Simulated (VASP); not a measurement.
# MgO2 in VASP: single point with r2SCAN

Aim: the single point of MgO2 with r2SCAN.

All numbers are computed with VASP 6.6.1; they aren't measurements. Logs are shortened: lines on timing, memory, paths and dates and some standing lists are left out, and cuts for length are marked.

### 1 The cell of the first run

The typed cell holds 9 atoms: a = 3.210 Å, b = 3.210 Å, c = 11.118 Å, α = 73.22°, β = 73.22°, γ = 60.00°.

### 2 Single point, r2SCAN (the part above a cut slid along it)

Input file POSCAR:

```
MgO2
1.0
   -1.6047610160     -2.7795276138      0.0000000000
    1.6047610160     -2.7795276138      0.0000000000
    0.0000000000     -3.7062221202     10.4819366247
Mg O
3 6
Direct
   -0.5555611100     -0.5555611100      0.8333000000
    0.2222388900      0.2222388900      0.1666333333
    0.3333388900      0.3333388900      0.4999666667
    0.8252672638      0.8252672638      0.2620860000
   -0.0636327362     -0.0636327362      0.5954193333
    0.0474672638      0.0474672638      0.9287526667
    0.7303105162      0.7303105162      0.4045140000
   -0.1585894838     -0.1585894838      0.7378473333
    0.6192105162      0.6192105162      0.0711806667
```

Input file INCAR.step1:

```
PREC = Accurate ; ENCUT = 660
ISMEAR = 0 ; SIGMA = 0.05
LREAL = F ; LASPH = T
NELM = 120 ; NBANDS = 31
GGA = PE ; ALGO = Normal
EDIFF = 1E-5 ; LWAVE = T
LCHARG = F ; GGA_COMPAT = F
```

Input file INCAR.step2:

```
PREC = Accurate ; ENCUT = 660
EDIFF = 1E-6 ; ISMEAR = 0
SIGMA = 0.05 ; LREAL = F
LASPH = T ; NELM = 120
ALGO = Normal ; ISIF = 2
LWAVE = F ; LCHARG = F
METAGGA = R2SCAN ; LMIXTAU = T
NBANDS = 31 ; ISTART = 1
GGA_COMPAT = F
```

Input file KPOINTS:

```
regular mesh
0
Gamma
  8 8 2
```

Potentials or basis: VASP PAW PBE potentials, release 64 (Mg, O).

Launch:

```bash
$ cat potpaw_PBE.64/Mg/POTCAR potpaw_PBE.64/O/POTCAR > POTCAR
$ cp INCAR.step1 INCAR
$ mpirun -np 1 vasp_std > vasp.out
$ cp INCAR.step2 INCAR
$ mpirun -np 1 vasp_std > vasp.out
```

OUTCAR:

```text
PREC = Accurate
   ENCUT = 660
   EDIFF = 1E-6
   ISMEAR = 0
   LREAL = F
   LASPH = T
   NELM = 120
   ISIF = 2
   METAGGA = R2SCAN
   ISTART = 1

 ion  position               nearest neighbor table
   1  0.444  0.444  0.833-   6 2.11   8 2.11   6 2.11   6 2.11   8 2.11   8 2.11   2 3.49
   2  0.222  0.222  0.167-   9 2.11   9 2.11   9 2.11   4 2.11   4 2.11   4 2.11   1 3.49
   3  0.333  0.333  0.500-   5 2.11   5 2.11   5 2.11   7 2.11   7 2.11   7 2.11
   4  0.825  0.825  0.262-   7 1.49   2 2.11   2 2.11   2 2.11
   5  0.936  0.936  0.595-   8 1.49   3 2.11   3 2.11   3 2.11
   6  0.047  0.047  0.929-   1 2.11   1 2.11   1 2.11
   7  0.730  0.730  0.405-   4 1.49   3 2.11   3 2.11   3 2.11
   8  0.841  0.841  0.738-   5 1.49   1 2.11   1 2.11   1 2.11
   9  0.619  0.619  0.071-   2 2.11   2 2.11   2 2.11

  LATTYP: Found a base centered monoclinic cell.
 ALAT       =     5.5590552276
 B/A-ratio  =     0.5773502692
 C/A-ratio  =     1.9147920049
 COS(beta)  =    -0.1740659033

  Lattice vectors:

 A1 = (  -1.6047610160,  -2.7795276138,   0.0000000000)
 A2 = (   1.6047610160,  -2.7795276138,   0.0000000000)
 A3 = (   0.0000000000,   1.8528331074,  10.4819366247)

Analysis of symmetry for initial positions (statically):
=====================================================================
 Subroutine PRICEL returns:
 Original cell was already a primitive cell.

 Routine SETGRP: Setting up the symmetry group for a
 base centered monoclinic supercell.

 Subroutine GETGRP returns: Found  4 space group operations
 (whereof  2 operations were pure point group operations)
 out of a pool of  4 trial point group operations.

The static configuration has the point symmetry C_1h.
 The point group associated with its full space group is C_2h.

Analysis of symmetry for dynamics (positions and initial velocities):
=====================================================================
 Subroutine PRICEL returns:
 Original cell was already a primitive cell.

 Routine SETGRP: Setting up the symmetry group for a
 base centered monoclinic supercell.

 Subroutine GETGRP returns: Found  4 space group operations
 (whereof  2 operations were pure point group operations)
 out of a pool of  4 trial point group operations.

The dynamic configuration has the point symmetry C_1h.
 The point group associated with its full space group is C_2h.

[... 133 lines left out ...]
   NELM   =    120;   NELMIN=  2; NELMDL=  0     # of ELM steps
   EDIFF  = 0.1E-05   stopping-criterion for ELM
   LREAL  =      F    real-space projection
   EDIFFG = 0.1E-04   stopping-criterion for IOM
   NSW    =      0    number of steps for IOM
   IBRION =     -1    ionic relax: 0-MD 1-quasi-New 2-CG
   NFREE  =      0    steps in history (QN), initial steepest desc. (CG)
   ISIF   =      2    stress and relaxation
   ISYM   =      2    0-nonsym 1-usesym 2-fastsym
   POTIM  = 0.5000    time-step for ionic-motion
   TEBEG  =    0.0;   TEEND  =   0.0 temperature during run
   PSTRESS=    0.0 pullay stress
   NELECT =      42.0000    total number of electrons
   NUPDOWN=      -1.0000    fix difference up-down
   EMIN   =  10.00;   EMAX   =-10.00  energy-range for DOS
   EFERMI =   0.00;   METHOD = LEGACY
   ISMEAR =     0;   SIGMA  =   0.05  broadening in eV -4-tet -1-fermi 0-gaus
   EFERMI_NEDOS =   21; number of points for ismear=-14 and -15
   IALGO  =     38    algorithm
   IMIX   =      4    mixing-type and parameters
     AMIX     =   0.40;   BMIX     =  1.00
     AMIX_MAG =   1.60;   BMIX_MAG =  1.00
  volume/ion in A,a.u.               =      10.39        70.11
  Fermi-wavevector in a.u.,A,eV,Ry     =   1.253739  2.369222 21.386457  1.571860
  Thomas-Fermi vector in A             =   2.387577
   LORBIT       =      0    0 simple, 1 ext, 2 COOP (PROOUT), +10 PAW based schemes
   METAGGA = R2SCAN    functional components
   LHFCALC =     F    Hartree Fock is set to
   AEXX    =    0.0000 exact exchange contribution
   IVDW    =     0    specifies the selected vdW correction
   LEPSILON=     F    determine dielectric tensor
   LRPA    =     F    only Hartree local field effects (RPA)
 non-spin polarized calculation
 Gauss-broadening in eV      SIGMA  =   0.05
  energy-cutoff  :      660.00
  volume of cell :       93.51
 maximum number of plane-waves:      3638
   NGX = 13   NGY = 13   NGZ = 47

 number of electron      41.9999999 magnetization

 Free energy of the ion-electron system (eV)
  ---------------------------------------------------
  ext. energy  EPLUGINS =         0.00000000
  ---------------------------------------------------
  free energy    TOTEN  =       -61.54466004 eV

  energy without entropy =      -61.53829305  energy(sigma->0) =      -61.54147655

 E-fermi :   1.9868     XC(G=0): -10.8343

 val. band max:        1.9854374016   @ k =   0.5000   0.5000   0.0000
 cond. band min:       2.0081500996   @ k =   0.5000   0.0000   0.5000
 fundamental gap:      0.0227126980
 Fermi energy:         1.9868373714

 k-point     1 :       0.0000    0.0000    0.0000
  band No.  band energies     occupation
      1     -20.5611      2.00000
      2     -20.3022      2.00000
      3     -16.3392      2.00000
      4     -14.8566      2.00000
      5     -14.8556      2.00000
      6     -13.8369      2.00000
[... 805 lines left out ...]
     30      14.0850      0.00000
     31      14.3964      0.00000

 [... further k-points ...]
[... 5 lines left out ...]
  --------------------------------------------------------------------------------------
  -------------------------------------------------------------------------------------
  Total       -3.2064836     -3.2130878     -2.9596324      0.0000000     -0.0019101      0.0000000
  in kB      -54.9397556    -55.0529117    -50.7102171      0.0000000     -0.0327268      0.0000000
  external PRESSURE =     -53.5676281 kB  Pullay stress =       0.0000000 kB

 VOLUME and BASIS-vectors are now :
 -----------------------------------------------------------------------------
  energy-cutoff  :      660.00
  volume of cell :       93.51
      direct lattice vectors                 reciprocal lattice vectors
    -1.604761016 -2.779527614  0.000000000    -0.311572873 -0.179886682 -0.063604659
     1.604761016 -2.779527614  0.000000000     0.311572873 -0.179886682 -0.063604659
     0.000000000 -3.706222120 10.481936625     0.000000000  0.000000000  0.095402218

 POSITION                                       TOTAL-FORCE (eV/Angst)
 -----------------------------------------------------------------------------------
      0.00000     -5.55906      8.73460         0.000000     -0.000664      1.235421
      0.00000     -1.85302      1.74664         0.000000      0.000664     -1.235421
      0.00000     -3.70604      5.24062         0.000000      0.000000      0.000000
      0.00000     -5.55906      2.74717         0.000000      0.000996      0.475013
      0.00000     -7.41207      6.24115         0.000000      0.000556      0.052261
      0.00000     -3.70604      9.73513         0.000000      0.003730     -1.910328
      0.00000     -5.55906      4.24009         0.000000     -0.000556     -0.052261
      0.00000     -7.41207      7.73407         0.000000     -0.000996     -0.475013
      0.00000     -3.70604      0.74611         0.000000     -0.003730      1.910328
 -----------------------------------------------------------------------------------
    total drift:                                0.000000     -0.000616      0.001025

  FREE ENERGIE OF THE ION-ELECTRON SYSTEM (eV)
  ---------------------------------------------------
  free  energy   TOTEN  =       -61.5446600416 eV

  energy  without entropy=      -61.5382930487  energy(sigma->0) =      -61.54147655
```

OSZICAR.step1:

```text
N       E                     dE             d eps       ncg     rms          rms(c)
DAV:   1     0.246672758726E+03    0.24667E+03   -0.24846E+04  2604   0.152E+03
DAV:   2    -0.350646865201E+02   -0.28174E+03   -0.27490E+03  3328   0.295E+02
DAV:   3    -0.503759654527E+02   -0.15311E+02   -0.15154E+02  3260   0.705E+01
DAV:   4    -0.504934039203E+02   -0.11744E+00   -0.11738E+00  3162   0.685E+00
DAV:   5    -0.504941941165E+02   -0.79020E-03   -0.79014E-03  3256   0.551E-01    0.141E+01
DAV:   6    -0.502492567726E+02    0.24494E+00   -0.93067E+01  3082   0.333E+01    0.164E+01
DAV:   7    -0.466561317768E+02    0.35931E+01   -0.46273E+01  3190   0.162E+01    0.627E+00
DAV:   8    -0.464444934999E+02    0.21164E+00   -0.11680E+00  2947   0.641E+00    0.314E+00
DAV:   9    -0.464073948020E+02    0.37099E-01   -0.11219E-01  3070   0.245E+00    0.120E+00
DAV:  10    -0.464118718715E+02   -0.44771E-02   -0.37755E-02  3183   0.139E+00    0.238E-01
DAV:  11    -0.464131109895E+02   -0.12391E-02   -0.40084E-03  3094   0.383E-01    0.122E-01
DAV:  12    -0.464131678190E+02   -0.56829E-04   -0.52415E-04  3143   0.188E-01    0.429E-02
DAV:  13    -0.464132841319E+02   -0.11631E-03   -0.15178E-04  3009   0.877E-02    0.185E-02
DAV:  14    -0.464133041732E+02   -0.20041E-04   -0.44249E-05  2972   0.425E-02    0.120E-02
DAV:  15    -0.464133059421E+02   -0.17689E-05   -0.59032E-06  1862   0.152E-02
   1 F= -.46413306E+02 E0= -.46407983E+02  d E =-.106457E-01
```

It took 14 min on 1 thread of Oxide Virtual Turin-like, shared host; peak memory 0.33 GiB.

Results:

- Free energy: -61.5447 eV
- Pressure: -5.4 GPa
- Largest force: 1.910 eV/Å
- Band gap on the k mesh: zero (bands 21 and 22 overlap by 0.25 eV)

Forces in eV/Å, atoms in the order of the input:
```
Mg   0.000 -0.001  1.235
Mg   0.000  0.001 -1.235
Mg   0.000  0.000  0.000
O    0.000  0.001  0.475
O    0.000  0.001  0.052
O    0.000  0.004 -1.910
O    0.000 -0.001 -0.052
O    0.000 -0.001 -0.475
O    0.000 -0.004  1.910
```

Caveat: the cell differs from its parent crystal (the part above a cut slid along it); the cell stands under tension; semilocal functionals underestimate gaps, and a narrow one can read as zero; the PAW data sets were made with another functional, which shifts forces and pressure a little.

The gap in the log of VASP goes by the Fermi energy; the results here count the filled bands.